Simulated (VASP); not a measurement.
# Na (I4/mmm) in VASP: notebook

Runs on Na. Level: PBEsol. Tasks: single point.

Everything below comes from runs of VASP 6.6.1. Logs are shortened: lines on timing, memory, paths and dates and some standing lists are left out, and cuts for length are marked.

## (1) The cell of the first run

The structure is tetragonal, space group I4/mmm (No. 139). Conventional cell: a = 4.235 Å, b = 4.235 Å, c = 4.277 Å, α = 90.00°, β = 90.00°, γ = 90.00°. Within 4.8 Å of Na (site symmetry 4/mmm) lie 14 Na at 3.68 to 4.28 Å.

## (2) Single point, PBEsol (zz strain of +1 %)

INCAR

```
SYSTEM = Na
ALGO = Normal
EDIFF = 1E-6
ENCUT = 500
GGA = PS
GGA_COMPAT = .FALSE.
ISIF = 2
ISMEAR = -1
LASPH = .TRUE.
LCHARG = .FALSE.
LREAL = .FALSE.
LWAVE = .FALSE.
NBANDS = 10
NELM = 120
PREC = Accurate
SIGMA = 0.03
```

KPOINTS

```
k-points
0
G
  11 11 11
  0 0 0
```

POSCAR

```
Na
1.0
   -2.1175000000      2.1175000000      2.1386750000
    2.1175000000     -2.1175000000      2.1386750000
    2.1175000000      2.1175000000     -2.1386750000
Na
1
Direct
    0.0000000000      0.0000000000      0.0000000000
```

Potentials or basis: VASP PAW PBE potentials, release 64 (Na_pv).

Launch:

```
cat potpaw_PBE.64/Na_pv/POTCAR > POTCAR
mpirun -np 1 vasp_std > vasp.out
```

OUTCAR:

```text
SYSTEM = Na
   EDIFF = 1E-6
   ENCUT = 500
   GGA = PS
   ISIF = 2
   ISMEAR = -1
   LASPH = .TRUE.
   LREAL = .FALSE.
   NELM = 120
   PREC = Accurate

 ion  position               nearest neighbor table
   1  0.000  0.000  0.000-

  LATTYP: Found a body centered tetragonal cell.
 ALAT       =     4.2350000000
 C/A-ratio  =     1.0100000000

  Lattice vectors:

 A1 = (  -2.1175000000,   2.1175000000,   2.1386750000)
 A2 = (   2.1175000000,  -2.1175000000,   2.1386750000)
 A3 = (   2.1175000000,   2.1175000000,  -2.1386750000)

Analysis of symmetry for initial positions (statically):
=====================================================================
 Subroutine PRICEL returns:
 Original cell was already a primitive cell.

 Routine SETGRP: Setting up the symmetry group for a
 body centered tetragonal supercell.

 Subroutine GETGRP returns: Found 16 space group operations
 (whereof 16 operations were pure point group operations)
 out of a pool of 16 trial point group operations.

The static configuration has the point symmetry D_4h.

Analysis of symmetry for dynamics (positions and initial velocities):
=====================================================================
 Subroutine PRICEL returns:
 Original cell was already a primitive cell.

 Routine SETGRP: Setting up the symmetry group for a
 body centered tetragonal supercell.

 Subroutine GETGRP returns: Found 16 space group operations
 (whereof 16 operations were pure point group operations)
 out of a pool of 16 trial point group operations.

The dynamic configuration has the point symmetry D_4h.

 Subroutine INISYM returns: Found 16 space group operations
 (whereof 16 operations are pure point group operations),
 and found     1 'primitive' translations

----------------------------------------------------------------------------------------

                                     Primitive cell

  volume of cell :      38.3576

  direct lattice vectors                    reciprocal lattice vectors
    -2.117500000  2.117500000  2.138675000     0.000000000  0.236127509  0.233789613
     2.117500000 -2.117500000  2.138675000     0.236127509  0.000000000  0.233789613
     2.117500000  2.117500000 -2.138675000     0.236127509  0.236127509  0.000000000

  length of vectors
     3.679883593  3.679883593  3.679883593     0.332285696  0.332285696  0.333934725

  position of ions in fractional coordinates (direct lattice)
     0.000000000  0.000000000  0.000000000

  ion indices of the primitive-cell ions
   primitive index   ion index
                 1           1

----------------------------------------------------------------------------------------

 KPOINTS: k-points

Automatic generation of k-mesh.
 Grid dimensions read from file:
 generate k-points for:   11   11   11

 Generating k-lattice:

  Cartesian coordinates                     Fractional coordinates (reciprocal lattice)
     0.000000000  0.021466137  0.021253601     0.090909091 -0.000000000  0.000000000
     0.021466137  0.000000000  0.021253601    -0.000000000  0.090909091  0.000000000
     0.021466137  0.021466137  0.000000000     0.000000000  0.000000000  0.090909091

  Length of vectors
     0.030207791  0.030207791  0.030357702

  Shift w.r.t. Gamma in fractional coordinates (k-lattice)
     0.000000000  0.000000000  0.000000000

 Subroutine IBZKPT returns following result:
 ===========================================

 Found    126 irreducible k-points:

 Following reciprocal coordinates:
            Coordinates               Weight
  0.000000  0.000000  0.000000      1.000000
  0.090909  0.000000 -0.000000      8.000000
  0.181818  0.000000 -0.000000      8.000000
  0.272727  0.000000 -0.000000      8.000000
  0.363636  0.000000 -0.000000      8.000000
  0.454545  0.000000 -0.000000      8.000000
[... 16 lines left out ...]
 -0.272727  0.181818 -0.000000     16.000000
 -0.181818  0.181818  0.000000      4.000000
 [... further k-points ...]
   k-points           NKPTS =    126   k-points in BZ     NKDIM =    126   number of bands    NBANDS=     10
   number of dos      NEDOS =    301   number of ions     NIONS =      1
   total plane-waves  NPLWV =  21952
   dimension x,y,z NGX =    28 NGY =   28 NGZ =   28
   dimension x,y,z NGXF=    56 NGYF=   56 NGZF=   56
   ions per type =               1
   NGX,Y,Z   is equivalent  to a cutoff of  12.65, 12.65, 12.65 a.u.
   NGXF,Y,Z  is equivalent  to a cutoff of  25.30, 25.30, 25.30 a.u.
 SYSTEM =  Na
   PREC   = accura    normal or accurate (medium, high low for compatibility)
   ISTART =      0    job   : 0-new  1-cont  2-samecut
   ICHARG =      2    charge: 1-file 2-atom 10-const
   ISPIN  =      1    spin polarized calculation?
   LNONCOLLINEAR =      F non collinear calculations
   LSORBIT =      F    spin-orbit coupling
   LASPH  =      T    aspherical Exc in radial PAW
   ENCUT  =  500.0 eV  36.75 Ry    6.06 a.u.   6.71  6.71  6.71*2*pi/ulx,y,z
   NELM   =    120;   NELMIN=  2; NELMDL= -5     # of ELM steps
   EDIFF  = 0.1E-05   stopping-criterion for ELM
   LREAL  =      F    real-space projection
   EDIFFG = 0.1E-04   stopping-criterion for IOM
   NSW    =      0    number of steps for IOM
   IBRION =     -1    ionic relax: 0-MD 1-quasi-New 2-CG
   NFREE  =      0    steps in history (QN), initial steepest desc. (CG)
   ISIF   =      2    stress and relaxation
   ISYM   =      2    0-nonsym 1-usesym 2-fastsym
   POTIM  = 0.5000    time-step for ionic-motion
   TEBEG  =    0.0;   TEEND  =   0.0 temperature during run
   PSTRESS=    0.0 pullay stress
   NELECT =       7.0000    total number of electrons
   NUPDOWN=      -1.0000    fix difference up-down
   EMIN   =  10.00;   EMAX   =-10.00  energy-range for DOS
   EFERMI =   0.00;   METHOD = LEGACY
   ISMEAR =    -1;   SIGMA  =   0.03  broadening in eV -4-tet -1-fermi 0-gaus
   EFERMI_NEDOS =   21; number of points for ismear=-14 and -15
   IALGO  =     38    algorithm
   IMIX   =      4    mixing-type and parameters
     AMIX     =   0.40;   BMIX     =  1.00
     AMIX_MAG =   1.60;   BMIX_MAG =  1.00
  volume/ion in A,a.u.               =      38.36       258.85
  Fermi-wavevector in a.u.,A,eV,Ry     =   0.928589  1.754779 11.732004  0.862278
  Thomas-Fermi vector in A             =   2.054782
   LORBIT       =      0    0 simple, 1 ext, 2 COOP (PROOUT), +10 PAW based schemes
   GGA     = PS    functional components
   LHFCALC =     F    Hartree Fock is set to
   AEXX    =    0.0000 exact exchange contribution
   IVDW    =     0    specifies the selected vdW correction
   LEPSILON=     F    determine dielectric tensor
   LRPA    =     F    only Hartree local field effects (RPA)
 non-spin polarized calculation
  energy-cutoff  :      500.00
  volume of cell :       38.36
 maximum number of plane-waves:       988
   NGX = 13   NGY = 13   NGZ = 13

 number of electron       7.0000013 magnetization

 Free energy of the ion-electron system (eV)
  ---------------------------------------------------
  ext. energy  EPLUGINS =         0.00000000
  ---------------------------------------------------
  free energy    TOTEN  =        -1.40003736 eV

  energy without entropy =       -1.39887848  energy(sigma->0) =       -1.39945792

 E-fermi :   0.2231     XC(G=0):  -6.4120

 val. band max:        0.1977935230   @ k =  -0.3636   0.4545   0.0909
 cond. band min:       0.3119456116   @ k =   0.1818   0.1818   0.1818
 fundamental gap:      0.1141520885
 Fermi energy:         0.2230809293

 k-point     1 :       0.0000    0.0000    0.0000
  band No.  band energies     occupation
      1     -24.6026      2.00000
      2     -24.6026      2.00000
      3     -24.6026      2.00000
      4      -2.9953      2.00000
      5      11.6747      0.00000
      6      11.6747      0.00000
      7      11.8220      0.00000
      8      12.6358      0.00000
      9      12.7808      0.00000
     10      13.1903      0.00000

 k-point     2 :       0.0909    0.0000   -0.0000
  band No.  band energies     occupation
      1     -24.6051      2.00000
      2     -24.6034      2.00000
      3     -24.6026      2.00000
      4      -2.8536      2.00000
      5      10.0062      0.00000
      6      10.9426      0.00000
      7      11.2398      0.00000
      8      11.7713      0.00000
      9      12.1005      0.00000
     10      13.5001      0.00000

 k-point     3 :       0.1818    0.0000   -0.0000
  band No.  band energies     occupation
      1     -24.6120      2.00000
      2     -24.6057      2.00000
      3     -24.6025      2.00000
      4      -2.4309      2.00000
      5       7.6974      0.00000
      6       9.9405      0.00000
      7      10.4627      0.00000
      8      10.8062      0.00000
      9      11.6590      0.00000
     10      13.7332      0.00000

 k-point     4 :       0.2727    0.0000   -0.0000
  band No.  band energies     occupation
      1     -24.6209      2.00000
      2     -24.6087      2.00000
      3     -24.6025      2.00000
      4      -1.7338      2.00000
      5       5.5597      0.00000
      6       9.1497      0.00000
      7       9.8388      0.00000
      8      10.0752      0.00000
      9      11.1060      0.00000
     10      14.2890      0.00000

 k-point     5 :       0.3636    0.0000   -0.0000
  band No.  band energies     occupation
      1     -24.6290      2.00000
      2     -24.6115      2.00000
      3     -24.6024      2.00000
      4      -0.7731      2.00000
      5       3.6376      0.00000
      6       8.6152      0.00000
      7       9.4167      0.00000
      8       9.5885      0.00000
      9      10.6503      0.00000
     10      15.0321      0.00000

 k-point     6 :       0.4545    0.0000   -0.0000
  band No.  band energies     occupation
      1     -24.6338      2.00000
      2     -24.6131      2.00000
      3     -24.6024      2.00000
      4       0.4258      0.00232
      5       1.9585      0.00000
      6       8.3467      0.00000
      7       9.2050      0.00000
      8       9.3457      0.00000
      9      10.4019      0.00000
     10      15.8213      0.00000
[... 183 lines left out ...]
 k-point    21 :      -0.4545    0.1818    0.0000
  band No.  band energies     occupation
      1     -24.6283      2.00000
      2     -24.6135      2.00000
      3     -24.6052      2.00000
      4      -0.3535      2.00000
      5       3.9615      0.00000
      6       5.6204      0.00000
      7       8.5505      0.00000
      8      11.2641      0.00000
      9      12.6689      0.00000
     10      14.3121      0.00000

 k-point    22 :      -0.3636    0.1818   -0.0000
  band No.  band energies     occupation
      1     -24.6235      2.00000
      2     -24.6098      2.00000
      3     -24.6047      2.00000
      4      -1.3089      2.00000
      5       5.6540      0.00000
      6       6.3496      0.00000
      7       9.0269      0.00000
      8      11.3548      0.00000
      9      12.2595      0.00000
     10      14.6102      0.00000

 k-point    23 :      -0.2727    0.1818   -0.0000
  band No.  band energies     occupation
      1     -24.6174      2.00000
      2     -24.6071      2.00000
      3     -24.6035      2.00000
      4      -2.0032      2.00000
      5       6.7480      0.00000
      6       8.1017      0.00000
      7       9.7139      0.00000
      8      10.9845      0.00000
      9      12.2965      0.00000
     10      13.2963      0.00000

 k-point    24 :      -0.1818    0.1818    0.0000
  band No.  band energies     occupation
      1     -24.6120      2.00000
      2     -24.6058      2.00000
      3     -24.6026      2.00000
      4      -2.4253      2.00000
      5       7.7968      0.00000
      6       9.8398      0.00000
      7      10.3543      0.00000
      8      10.6962      0.00000
      9      11.6570      0.00000
     10      13.8301      0.00000

 [... further k-points ...]

------------------------ aborting loop because EDIFF is reached ----------------------------------------

  FORCE on cell =-STRESS in cart. coord.  units (eV):
  Direction    XX          YY          ZZ          XY          YZ          ZX
  --------------------------------------------------------------------------------------
  -------------------------------------------------------------------------------------
  Total       -0.1027675     -0.1027675     -0.1104156      0.0000000      0.0000000      0.0000000
  in kB       -4.2925457     -4.2925457     -4.6120010      0.0000000      0.0000000      0.0000000
  external PRESSURE =      -4.3990308 kB  Pullay stress =       0.0000000 kB

 VOLUME and BASIS-vectors are now :
 -----------------------------------------------------------------------------
  energy-cutoff  :      500.00
  volume of cell :       38.36
      direct lattice vectors                 reciprocal lattice vectors
    -2.117500000  2.117500000  2.138675000     0.000000000  0.236127509  0.233789613
     2.117500000 -2.117500000  2.138675000     0.236127509  0.000000000  0.233789613
     2.117500000  2.117500000 -2.138675000     0.236127509  0.236127509  0.000000000

 POSITION                                       TOTAL-FORCE (eV/Angst)
 -----------------------------------------------------------------------------------
      0.00000      0.00000      0.00000         0.000000      0.000000      0.000000
 -----------------------------------------------------------------------------------
    total drift:                               -0.000000     -0.000000     -0.000000

  FREE ENERGIE OF THE ION-ELECTRON SYSTEM (eV)
  ---------------------------------------------------
  free  energy   TOTEN  =        -1.4000373557 eV

  energy  without entropy=       -1.3988784824  energy(sigma->0) =       -1.39945792
```

Wall time 30 s (1 thread of Intel Xeon (Emerald Rapids), shared host); peak memory 0.17 GiB.

Results:

| Item | Value |
| --- | --- |
| Free energy | -1.4000 eV |
| Pressure | -0.4 GPa |
| Band gap on the k mesh | zero (an odd number of electrons rules out a gap without spin polarisation) |

Levels at points of the mesh, in eV from the Fermi level:
| k point | band 2 | band 3 | band 4 | band 5 | band 6 | band 7 |
| --- | --- | --- | --- | --- | --- | --- |
| (0.00, 0.00, 0.00) | -24.83 | -24.83 | -3.22 | 11.45 | 11.45 | 11.60 |

Caveat: the cell differs from its parent crystal (zz strain of +1 %); the PAW data sets were made with another functional, which shifts forces and pressure a little.

## (3) Single point, PBEsol (zz strain of -1 %)

INCAR

```
SYSTEM = Na
ALGO = Normal
EDIFF = 1E-6
ENCUT = 500
GGA = PS
GGA_COMPAT = .False.
ISIF = 2
ISMEAR = -1
LASPH = .True.
LCHARG = .True.
LELF = .True.
LREAL = .False.
LVHAR = .True.
LWAVE = .False.
NBANDS = 10
NELM = 120
PREC = Accurate
SIGMA = 0.03
```

KPOINTS

```
k-points
0
Gamma
  11 11 11
  0 0 0
```

POSCAR

```
Na
1.0
   -2.1175000000      2.1175000000      2.0963250000
    2.1175000000     -2.1175000000      2.0963250000
    2.1175000000      2.1175000000     -2.0963250000
Na
1
Direct
    0.0000000000      0.0000000000      0.0000000000
```

Potentials or basis: VASP PAW PBE potentials, release 64 (Na_pv).

Launch:

```
cat potpaw_PBE.64/Na_pv/POTCAR > POTCAR
mpirun -np 1 vasp_std > vasp.out
```

OUTCAR:

```text
SYSTEM = Na
   EDIFF = 1E-6
   ENCUT = 500
   GGA = PS
   ISIF = 2
   ISMEAR = -1
   LASPH = .True.
   LREAL = .False.
   NELM = 120
   PREC = Accurate

 ion  position               nearest neighbor table
   1  0.000  0.000  0.000-

  LATTYP: Found a body centered tetragonal cell.
 ALAT       =     4.2350000000
 C/A-ratio  =     0.9900000000

  Lattice vectors:

 A1 = (  -2.1175000000,   2.1175000000,   2.0963250000)
 A2 = (   2.1175000000,  -2.1175000000,   2.0963250000)
[... 491 lines left out ...]

 [... further k-points ...]

------------------------ aborting loop because EDIFF is reached ----------------------------------------

  FORCE on cell =-STRESS in cart. coord.  units (eV):
  Direction    XX          YY          ZZ          XY          YZ          ZX
  --------------------------------------------------------------------------------------
  -------------------------------------------------------------------------------------
  Total       -0.0730206     -0.0730206     -0.0697627      0.0000000     -0.0000000      0.0000000
  in kB       -3.1116494     -3.1116494     -2.9728179      0.0000000     -0.0000000      0.0000000
  external PRESSURE =      -3.0653722 kB  Pullay stress =       0.0000000 kB

 VOLUME and BASIS-vectors are now :
 -----------------------------------------------------------------------------
  energy-cutoff  :      500.00
  volume of cell :       37.60
      direct lattice vectors                 reciprocal lattice vectors
    -2.117500000  2.117500000  2.096325000     0.000000000  0.236127509  0.238512635
     2.117500000 -2.117500000  2.096325000     0.236127509  0.000000000  0.238512635
     2.117500000  2.117500000 -2.096325000     0.236127509  0.236127509  0.000000000

 POSITION                                       TOTAL-FORCE (eV/Angst)
 -----------------------------------------------------------------------------------
      0.00000      0.00000      0.00000        -0.000000      0.000000      0.000000
 -----------------------------------------------------------------------------------
    total drift:                               -0.000000     -0.000000     -0.000000

  FREE ENERGIE OF THE ION-ELECTRON SYSTEM (eV)
  ---------------------------------------------------
  free  energy   TOTEN  =        -1.4016408824 eV

  energy  without entropy=       -1.4005117741  energy(sigma->0) =       -1.40107633
```

OSZICAR:

```text
N       E                     dE             d eps       ncg     rms          rms(c)
DAV:   1     0.275130620548E+02    0.27513E+02   -0.37384E+03  2530   0.577E+02
DAV:   2    -0.759360451229E+00   -0.28272E+02   -0.28140E+02  2608   0.147E+02
DAV:   3    -0.139848600544E+01   -0.63913E+00   -0.63865E+00  3078   0.237E+01
DAV:   4    -0.140365530142E+01   -0.51693E-02   -0.51689E-02  2932   0.211E+00
DAV:   5    -0.140372978475E+01   -0.74483E-04   -0.74483E-04  2840   0.249E-01    0.234E-01
DAV:   6    -0.140212112115E+01    0.16087E-02   -0.27807E-03  2966   0.766E-01    0.142E-01
DAV:   7    -0.140169374702E+01    0.42737E-03   -0.24963E-03  2820   0.649E-01    0.456E-02
DAV:   8    -0.140164060195E+01    0.53145E-04   -0.20049E-04  2892   0.245E-01    0.205E-03
DAV:   9    -0.140164088235E+01   -0.28041E-06   -0.72167E-07  1918   0.943E-03
   1 F= -.14016409E+01 E0= -.14010763E+01  d E =-.112911E-02
```

Run time: 18 s. Hardware: 1 thread of Intel Xeon 8481C, shared host; peak memory 0.17 GiB.

Results:

- Free energy: -1.4016 eV
- Pressure: -0.3 GPa
- Band gap on the k mesh: zero (an odd number of electrons rules out a gap without spin polarisation)

Levels at points of the mesh, in eV from the Fermi level:
| k point | band 1 | band 2 | band 3 | band 4 | band 5 | band 6 | band 7 | band 8 | band 9 |
| --- | --- | --- | --- | --- | --- | --- | --- | --- | --- |
| (0.00, 0.00, 0.00) | -24.81 | -24.81 | -24.81 | -3.26 | 11.53 | 11.68 | 11.68 | 12.55 | 12.70 |

Caveat: the cell differs from its parent crystal (zz strain of -1 %); the PAW data sets were made with another functional, which shifts forces and pressure a little.

The gap in the log of VASP goes by the Fermi energy; the results here count the filled bands.